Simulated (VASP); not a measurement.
Fe, 2 atoms in the cell. It takes space group P6_3/mmc (No. 194, hexagonal). Conventional cell: a = 2.450 Å, b = 2.450 Å, c = 3.867 Å, α = 90.00°, β = 90.00°, γ = 120.00°. Within 3.2 Å of Fe (site symmetry -6m2) lie 12 Fe at 2.40 to 2.45 Å. This isn't the form of Fe at room conditions, which is bcc.

```yaml
Program: VASP 6.6.1
Task: single point
Functional: PBE-based screened hybrid with 25 % exact exchange
Potentials_or_basis: VASP PAW PBE potentials, release 64 (Fe)
Cutoff: 450 eV
k_mesh: 6 × 6 × 4
Occupations: fermi-dirac, width 0.05 eV
Spin: collinear spin, ferromagnetic start
Starting_moments: "[3.0, 3.0] μB"
Dipole_correction: no
Grid_for_exact_exchange_PRECFOCK: Normal
Share_of_exact_exchange: 0.25
Second_try: timeout
Further_INCAR_settings: ALGO = Normal; EDIFF = 1e-06; NBANDS = 19
Screening_parameter: 0.3 1/Å
```

Potentials or basis: VASP PAW PBE potentials, release 64 (Fe).

The run is started by

```sh
$ cat potpaw_PBE.64/Fe/POTCAR > POTCAR
$ cp INCAR.step1 INCAR
$ mpirun -np 8 vasp_std > vasp.out
$ cp INCAR.step2 INCAR
$ mpirun -np 8 vasp_std > vasp.out
```

Hardware: 8 MPI ranks on Intel(R) Xeon(R) Platinum 8259CL CPU @ 2.50GHz (Skylake/Cascade Lake), with other jobs on the host.

Problem. How long does it take, and how much memory?

Solution. Run time: 27 min on 8 MPI ranks on Intel(R) Xeon(R) Platinum 8259CL CPU @ 2.50GHz (Skylake/Cascade Lake), with other jobs on the host, peak memory 0.23 GiB a rank. Counts: k points 21.
